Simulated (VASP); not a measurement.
# GaN (F-43m) in VASP: further runs

Runs on GaN. Level: PBE. Tasks: elastic constants.

All numbers are computed with VASP 6.6.1; they aren't measurements. Logs are shortened: lines on timing, memory, paths and dates and some standing lists are left out, and cuts for length are marked.

## 1. The cell of the first run

Symmetry: F-43m, No. 216, cubic system. Conventional cell: a = 4.438 Å, b = 4.438 Å, c = 4.438 Å, α = 90.00°, β = 90.00°, γ = 90.00°. Within 2.5 Å of Ga (site symmetry -43m) lie 4 N at 1.92 Å. Within 2.5 Å of N (site symmetry -43m) lie 4 Ga at 1.92 Å.

## 2. Elastic constants, PBE

Input file INCAR:

```
SYSTEM = GaN
PREC = Accurate ; ENCUT = 600
EDIFF = 1E-8 ; ISMEAR = 0
SIGMA = 0.01 ; LREAL = .FALSE.
LASPH = .TRUE. ; NELM = 60
ALGO = Normal ; ISIF = 3
LWAVE = .FALSE. ; LCHARG = .TRUE.
GGA = PE ; NBANDS = 16
IBRION = 6 ; NFREE = 2
POTIM = 0.015 ; NSW = 1
```

Input file KPOINTS:

```
Automatic mesh
0
G
  10 10 10
  0 0 0
```

Input file POSCAR:

```
GaN
1.0
    0.0000000000      2.2188154632      2.2188154632
    2.2188154632      0.0000000000      2.2188154632
    2.2188154632      2.2188154632      0.0000000000
Ga N
1 1
Direct
    0.0000000000      0.0000000000      0.0000000000
    0.7500000000      0.7500000000      0.7500000000
```

Potentials or basis: VASP PAW PBE potentials, release 64 (Ga_d, N).

Command:

```bash
$ cat potpaw_PBE.64/Ga_d/POTCAR potpaw_PBE.64/N/POTCAR > POTCAR
$ mpirun -np 1 vasp_std > vasp.out
```

OUTCAR:

```text
SYSTEM = GaN
   PREC = Accurate
   ENCUT = 600
   EDIFF = 1E-8
   ISMEAR = 0
   LREAL = .FALSE.
   LASPH = .TRUE.
   NELM = 60
   ISIF = 3
   GGA = PE
   IBRION = 6
   NFREE = 2
   POTIM = 0.015
   NSW = 1

 ion  position               nearest neighbor table
   1  0.000  0.000  0.000-   2 1.92   2 1.92   2 1.92   2 1.92
   2  0.750  0.750  0.750-   1 1.92   1 1.92   1 1.92   1 1.92

  LATTYP: Found a face centered cubic cell.
 ALAT       =     4.4376309264

  Lattice vectors:

 A1 = (   0.0000000000,   2.2188154632,   2.2188154632)
 A2 = (   2.2188154632,   0.0000000000,   2.2188154632)
 A3 = (   2.2188154632,   2.2188154632,   0.0000000000)

Analysis of symmetry for initial positions (statically):
=====================================================================
 Subroutine PRICEL returns:
 Original cell was already a primitive cell.

 Routine SETGRP: Setting up the symmetry group for a
 face centered cubic supercell.

 Subroutine GETGRP returns: Found 24 space group operations
 (whereof 24 operations were pure point group operations)
 out of a pool of 48 trial point group operations.

The static configuration has the point symmetry T_d .

Analysis of symmetry for dynamics (positions and initial velocities):
=====================================================================
 Subroutine PRICEL returns:
 Original cell was already a primitive cell.

 Routine SETGRP: Setting up the symmetry group for a
 face centered cubic supercell.

 Subroutine GETGRP returns: Found 24 space group operations
 (whereof 24 operations were pure point group operations)
 out of a pool of 48 trial point group operations.

The dynamic configuration has the point symmetry T_d .

 Subroutine INISYM returns: Found 24 space group operations
 (whereof 24 operations are pure point group operations),
 and found     1 'primitive' translations

----------------------------------------------------------------------------------------

                                     Primitive cell

  volume of cell :      21.8471

  direct lattice vectors                    reciprocal lattice vectors
     0.000000000  2.218815463  2.218815463    -0.225345464  0.225345464  0.225345464
     2.218815463  0.000000000  2.218815463     0.225345464 -0.225345464  0.225345464
     2.218815463  2.218815463  0.000000000     0.225345464  0.225345464 -0.225345464

  length of vectors
     3.137878920  3.137878920  3.137878920     0.390309793  0.390309793  0.390309793

  position of ions in fractional coordinates (direct lattice)
     0.000000000  0.000000000  0.000000000
     0.750000000  0.750000000  0.750000000

  ion indices of the primitive-cell ions
   primitive index   ion index
                 1           1
                 2           2

----------------------------------------------------------------------------------------

 KPOINTS: Automatic mesh

Automatic generation of k-mesh.
 Grid dimensions read from file:
 generate k-points for:   10   10   10

 Generating k-lattice:

  Cartesian coordinates                     Fractional coordinates (reciprocal lattice)
[... 103 lines left out ...]

 Free energy of the ion-electron system (eV)
  ---------------------------------------------------
  ext. energy  EPLUGINS =         0.00000000
  ---------------------------------------------------
  free energy    TOTEN  =       -12.08030561 eV

  energy without entropy =      -12.08030561  energy(sigma->0) =      -12.08030561

------------------------ aborting loop because EDIFF is reached ----------------------------------------

  FORCE on cell =-STRESS in cart. coord.  units (eV):
  Direction    XX          YY          ZZ          XY          YZ          ZX
  --------------------------------------------------------------------------------------
  -------------------------------------------------------------------------------------
  Total        2.0188528      2.0188528      2.0188528     -0.0000000     -0.0000000     -0.0000000
  in kB      148.0545301    148.0545301    148.0545301     -0.0000000     -0.0000000     -0.0000000
  external PRESSURE =     148.0545301 kB  Pullay stress =       0.0000000 kB
[... 89 lines left out ...]
  FREE ENERGIE OF THE ION-ELECTRON SYSTEM (eV)
  ---------------------------------------------------
  free  energy   TOTEN  =       -12.0452505340 eV

  energy  without entropy=      -12.0452505340  energy(sigma->0) =      -12.04525053

[... ionic steps 4 to 14 ...]

--------------------------------------- Ionic step       15  -------------------------------------------

 number of electron      18.0000000 magnetization

------------------------ aborting loop because EDIFF is reached ----------------------------------------
[... 67 lines left out ...]
--------------------------------------- Ionic step       17  -------------------------------------------

 number of electron      17.9999999 magnetization

 Free energy of the ion-electron system (eV)
  ---------------------------------------------------
  ext. energy  EPLUGINS =         0.00000000
  ---------------------------------------------------
  free energy    TOTEN  =       -12.07872953 eV

  energy without entropy =      -12.07872953  energy(sigma->0) =      -12.07872953

 E-fermi :   5.9175     XC(G=0): -11.9182

 val. band max:        5.8286452086   @ k =   0.0000   0.0000   0.0000
 cond. band min:       7.8261558061   @ k =   0.0000   0.0000   0.0000
 fundamental gap:      1.9975105974
 Fermi energy:         5.9174515050

 k-point     1 :       0.0000    0.0000    0.0000
  band No.  band energies     occupation
      1     -10.5439      2.00000
      2      -7.6952      2.00000
      3      -7.6887      2.00000
      4      -7.6834      2.00000
      5      -7.3193      2.00000
      6      -7.3191      2.00000
[... 433 lines left out ...]
      3      -7.4360      2.00000
      4      -7.4315      2.00000
      5      -7.2510      2.00000
      6      -6.4509      2.00000
[... 8 lines left out ...]
     15      28.7657      0.00000
     16      28.8713      0.00000

 [... further k-points ...]

------------------------ aborting loop because EDIFF is reached ----------------------------------------

  FORCE on cell =-STRESS in cart. coord.  units (eV):
  Direction    XX          YY          ZZ          XY          YZ          ZX
  --------------------------------------------------------------------------------------
  -------------------------------------------------------------------------------------
  Total        2.0186041      2.0239663      2.0239663      0.0000000     -0.1668709      0.0000000
  in kB      148.0362911    148.4295327    148.4295327      0.0000000    -12.2376428      0.0000000
  external PRESSURE =     148.2984522 kB  Pullay stress =       0.0000000 kB
[... 17 lines left out ...]
  FREE ENERGIE OF THE ION-ELECTRON SYSTEM (eV)
  ---------------------------------------------------
  free  energy   TOTEN  =       -12.0787295297 eV

  energy  without entropy=      -12.0787295297  energy(sigma->0) =      -12.07872953

 INTERNAL STRAIN TENSORS FROM STRAINED CELLS
 ============================================

 INTERNAL STRAIN TENSOR FOR ION    1 for displacements in x,y,z  (eV/Angst):
          X           Y           Z          XY          YZ          ZX
  --------------------------------------------------------------------------------
  x     0.00000     0.00000    -0.00000    -0.00000   -11.12926    -0.00000
  y     0.00000    -0.00000    -0.00000    -0.00000     0.00000   -11.12918
  z     0.00000     0.00000     0.00000   -11.12813     0.00000     0.00000

 INTERNAL STRAIN TENSORS FROM DISPLACED ATOMS
 ============================================

 INTERNAL STRAIN TENSOR FOR ION    1 for displacements in x,y,z  (eV/Angst):
          X           Y           Z          XY          YZ          ZX
  --------------------------------------------------------------------------------
  x     0.00000     0.00000     0.00000     0.00000   -11.12422     0.00000
  y     0.00000     0.00000     0.00000     0.00000     0.00000   -11.12422
  z     0.00000     0.00000     0.00000   -11.12422     0.00000     0.00000

 INTERNAL STRAIN TENSOR FOR ION    2 for displacements in x,y,z  (eV/Angst):
          X           Y           Z          XY          YZ          ZX
  --------------------------------------------------------------------------------
  x     0.00000     0.00000     0.00000     0.00000    11.13210     0.00000
  y     0.00000     0.00000     0.00000     0.00000     0.00000    11.13210
  z     0.00000     0.00000     0.00000    11.13210     0.00000     0.00000

 Eigenvectors and eigenvalues of the dynamical matrix
 ----------------------------------------------------

   1 f  =   17.135810 THz   107.667468 2PiTHz  571.589089 cm-1    70.867983 meV
             X         Y         Z           dx          dy          dz
      0.000000  0.000000  0.000000     0.408899    0.000000   -0.000000
      3.328223  3.328223  3.328223    -0.912580    0.000000   -0.000000
[... 21 lines left out ...]
   6 f/i=    0.000681 THz     0.004276 2PiTHz    0.022699 cm-1     0.002814 meV
             X         Y         Z           dx          dy          dz
      0.000000  0.000000  0.000000     0.125212   -0.046218    0.902767
      3.328223  3.328223  3.328223     0.056104   -0.020709    0.404502

--------------------------------------------------------------------------------------------------------

 ELASTIC MODULI CONTR FROM IONIC RELAXATION (kBar)
 Direction    XX          YY          ZZ          XY          YZ          ZX
 --------------------------------------------------------------------------------
 XX          -0.0000     -0.0000     -0.0000      0.0000      0.0000      0.0000
 YY          -0.0000     -0.0000     -0.0000      0.0000      0.0000      0.0000
 ZZ          -0.0000     -0.0000     -0.0000      0.0000      0.0000      0.0000
 XY           0.0000      0.0000      0.0000   -648.3377      0.0000      0.0000
 YZ           0.0000      0.0000      0.0000      0.0000   -648.3377      0.0000
 ZX           0.0000      0.0000      0.0000      0.0000      0.0000   -648.3377
 --------------------------------------------------------------------------------

 TOTAL ELASTIC MODULI (kBar)
 Direction    XX          YY          ZZ          XY          YZ          ZX
 --------------------------------------------------------------------------------
 XX        2934.6449   1789.0166   1789.0166      0.0000      0.0000      0.0000
 YY        1789.0166   2934.6449   1789.0166      0.0000      0.0000     -0.0000
 ZZ        1789.0166   1789.0166   2934.6449      0.0000      0.0000      0.0000
 XY           0.0000      0.0000      0.0000   1561.7052      0.0000     -0.0000
 YZ           0.0000      0.0000      0.0000      0.0000   1561.7052      0.0000
 ZX           0.0000     -0.0000      0.0000     -0.0000      0.0000   1561.7052
 --------------------------------------------------------------------------------
```

It took 8.2 min on 1 thread of AMD EPYC 9R45 (Zen 5), shared host; peak memory 0.32 GiB.

Results:

```
Elastic constants C11, C12, C44                         : 308, 194, 156 GPa
Voigt bulk modulus                                      : 232 GPa
Highest phonon frequency at Γ, LO-TO splitting left out : 572 cm⁻¹
```

Phonon frequencies in cm⁻¹ (negative: imaginary):
```tsv
q point	frequencies
(0.000, 0.000, 0.000)	0 0 0 572 572 572
```

Elastic tensor in Voigt notation (GPa, in the Cartesian axes of the cell as first typed):
```
308 194 194   0   0   0
194 308 194   0   0   0
194 194 308   0   0   0
  0   0   0 156   0   0
  0   0   0   0 156   0
  0   0   0   0   0 156
```

Clamped-ion elastic tensor (GPa):
```
308 194 194   0   0   0
194 308 194   0   0   0
194 194 308   0   0   0
  0   0   0 221   0   0
  0   0   0   0 221   0
  0   0   0   0   0 221
```

Note on the elastic constants: the cell is under a pressure of 14.8 GPa, the mean of the first three numbers on the first "in kB" line of OUTCAR. By convention, VASP's IBRION = 6 tables give the curvature of the energy in logarithmic strain, while the moduli and stability follow from the slopes of stress against strain. In a stressed cell the two differ by the pressure in the nine constants of the upper-left block (C11, C12, …, C33). So 14.8 GPa was added to those nine, and the others, such as C44, are unchanged. That makes C11 308 GPa in place of 293, and the Voigt bulk modulus 232 GPa in place of 217. The table in the OUTCAR excerpt is as VASP printed it.

Caveat: the cell is under stress, which shifts elastic constants.

(Part 1 of 2 ends here.)
